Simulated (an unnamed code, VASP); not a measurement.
**One calculation of AgCl, two programs**

The input INCAR:

```
SYSTEM = AgCl
PREC = Accurate ; ENCUT = 520
EDIFF = 1E-8 ; ISMEAR = 0
SIGMA = 0.01 ; LREAL = Auto
LASPH = .True. ; NELM = 100
ALGO = Normal ; ISIF = 2
LWAVE = .False. ; LCHARG = .False.
GGA = PE ; LEFG = .True.
NBANDS = 86
```

KPOINTS

```
regular mesh
0
Gamma
  3 3 3
  0 0 0
```

Contents of POSCAR:

```
AgCl
1.0
    0.0000000000      5.4700000000      5.4700000000
    5.4700000000      0.0000000000      5.4700000000
    5.4700000000      5.4700000000      0.0000000000
Ag Cl
8 8
Direct
    0.0000000000      0.0000000000      0.0000000000
    0.0000000000      0.0000000000      0.5000000000
    0.0000000000      0.5000000000      0.0000000000
    0.0000000000      0.5000000000      0.5000000000
    0.5000000000      0.0000000000      0.0000000000
    0.5000000000      0.0000000000      0.5000000000
    0.5000000000      0.5000000000      0.0000000000
    0.5000000000      0.5000000000      0.5000000000
    0.2500000000      0.2500000000      0.2500000000
    0.2500000000      0.2500000000      0.7500000000
    0.2500000000      0.7500000000      0.2500000000
    0.2500000000      0.7500000000      0.7500000000
    0.7500000000      0.2500000000      0.2500000000
    0.7500000000      0.2500000000      0.7500000000
    0.7500000000      0.7500000000      0.2500000000
    0.7500000000      0.7500000000      0.7500000000
```

Input for the unnamed code:

```yaml
crystal:
  lattice:
    - [0.0, 5.47, 5.47]
    - [5.47, 0.0, 5.47]
    - [5.47, 5.47, 0.0]
  atoms:
    - { symbol: Ag, position: [0.0, 0.0, 0.0] }
    - { symbol: Ag, position: [0.0, 0.0, 0.5] }
    - { symbol: Ag, position: [0.0, 0.5, 0.0] }
    - { symbol: Ag, position: [0.0, 0.5, 0.5] }
    - { symbol: Ag, position: [0.5, 0.0, 0.0] }
    - { symbol: Ag, position: [0.5, 0.0, 0.5] }
    - { symbol: Ag, position: [0.5, 0.5, 0.0] }
    - { symbol: Ag, position: [0.5, 0.5, 0.5] }
    - { symbol: Cl, position: [0.25, 0.25, 0.25] }
    - { symbol: Cl, position: [0.25, 0.25, 0.75] }
    - { symbol: Cl, position: [0.25, 0.75, 0.25] }
    - { symbol: Cl, position: [0.25, 0.75, 0.75] }
    - { symbol: Cl, position: [0.75, 0.25, 0.25] }
    - { symbol: Cl, position: [0.75, 0.25, 0.75] }
    - { symbol: Cl, position: [0.75, 0.75, 0.25] }
    - { symbol: Cl, position: [0.75, 0.75, 0.75] }
kpoints:
  mp_grid: { grid: [3, 3, 3] }
scf:
  occupations: { method: fixed }
hamiltonian:
  xc: pbe
  pseudopotentials: { kind: paw }
output:
  forces: true
  efg:
    quadrupole_moments_barn: { Cl: -0.08112 }
    contact_densities: true
  core_levels:
    shells: { Cl: "2p", Ag: "3d" }
    counted_from: valence_top
    eps_inf: [5.235, 5.235, 5.235]
```

Alike in both runs: task electric field gradients; functional PBE; k mesh 3 × 3 × 3; no spin polarisation.

|  | VASP | unnamed code |
| --- | --- | --- |
| version | VASP 6.6.1 | unnamed code |
| potentials or method | VASP PAW PBE potentials, release 64 (Ag, Cl) | plane-wave PAW, scalar-relativistic |
| plane-wave cutoff (eV) | 520 | 420 |
| occupations | gaussian, width 0.01 eV | fixed |
| valence electrons in the cell | 144 | 208 |

```csv
,VASP,unnamed code,unnamed code less VASP
gap on the k mesh at the Fermi level (eV),0.90,0.90,+0.003
```

VASP's potentials hold 144 valence electrons a cell and the unnamed code's 208, so a difference there can come from the potentials and not from the codes.

How long it took:

|  | unnamed code | VASP |
| --- | --- | --- |
| wall time | 52 s | not given |
| run on | 1 thread | 1 core |
| processor | Arm Neoverse V2 | Intel Xeon Platinum 8259CL (Skylake/Cascade Lake) |
| launch command | `dft run input.yaml --threads 1 --pin off --max-ram 3072MiB --backend cpu --events-out ev --progress --plain --runs-dir out` | `mpirun -np 1 vasp_std > vasp.out` |

Each run was timed once on a host shared with other jobs, which can slow it. A time includes anything else that the run computed. The unnamed code was a development build. These times show the scale of the cost.
